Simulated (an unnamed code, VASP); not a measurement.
# Zr: VASP beside the unnamed code

File INCAR:

```
PREC     = Accurate       # precision mode
ENCUT    = 500            # plane-wave cutoff, eV
EDIFF    = 1E-7           # SCF threshold, eV
ISMEAR   = -1             # smearing method
SIGMA    = 0.1            # smearing width, eV
LREAL    = False          # projectors in reciprocal space
LASPH    = True           # aspherical terms in the spheres
NELM     = 120            # most SCF steps
ALGO     = Normal         # electronic algorithm
ISIF     = 3              # what is computed and relaxed
LWAVE    = False          # write WAVECAR
LCHARG   = False          # write CHGCAR
GGA      = PE             # functional
IBRION   = 2              # ionic algorithm
NSW      = 60             # ionic steps
EDIFFG   = -0.005         # ionic threshold
GGA_COMPAT= False        
NELMIN   = 4
```

Contents of KPOINTS:

```
Automatic mesh
0
Gamma
  14 14 14
```

The input POSCAR:

```
Zr
1.0
   -2.7983315663      2.7983315663      1.5390823615
    2.7983315663     -2.7983315663      1.5390823615
    2.7983315663      2.7983315663     -1.5390823615
Zr
2
Direct
   -0.3750000000     -0.1250000000     -0.2500000000
    0.3750000000      0.1250000000      0.2500000000
```

Input for the unnamed code:

```yaml
crystal:
  lattice:
    - [-2.7983315663, 2.7983315663, 1.5390823615]
    - [2.7983315663, -2.7983315663, 1.5390823615]
    - [2.7983315663, 2.7983315663, -1.5390823615]
  atoms:
    - { symbol: Zr, position: [-0.375, -0.125, -0.25] }
    - { symbol: Zr, position: [0.375, 0.125, 0.25] }
kpoints:
  mp_grid: { grid: [14, 14, 14] }
scf:
  occupations: { method: fermi_dirac, width: 0.1 }
hamiltonian:
  xc: pbe
  pseudopotentials: { kind: paw }
output:
  forces: true
  stress: true
relax:
  f_tol: 0.005
  max_steps: 40
  cell: {}
```

Alike in both runs: task relaxation of cell and atoms; functional PBE; k mesh 14 × 14 × 14; occupations fermi-dirac, width 0.1 eV; no spin polarisation.

```csv
,VASP,unnamed code
version,VASP 6.6.1,unnamed code
potentials or method,"VASP PAW PBE potentials, release 64 (Zr_sv)","PAW with the unnamed code's default frozen-core files, scalar-relativistic"
plane-wave cutoff (eV),500,420
valence electrons in the cell,24,24
```

|  | VASP | unnamed code | unnamed code less VASP |
| --- | --- | --- | --- |
| relaxed volume (Å³/atom) | 23.62 | 23.60 | -0.017 |
| relaxed length of the cell vector where the two differ most in proportion (Å) | 4.215 | 4.215 | -0.0007 |

How long it took:

- unnamed code: 30 s of wall time on 1 thread of an Intel Xeon Platinum 8375C (Ice Lake), started by `dft run input.yaml --threads 1 --pin off --max-ram 2048MiB --backend cpu --events-out ev --progress --plain --runs-dir out`.

Each run was timed once on a host shared with other jobs, which can slow it. The unnamed code's time covers its whole relaxation, of 5 steps. The unnamed code was a development build. These times show the scale of the cost.
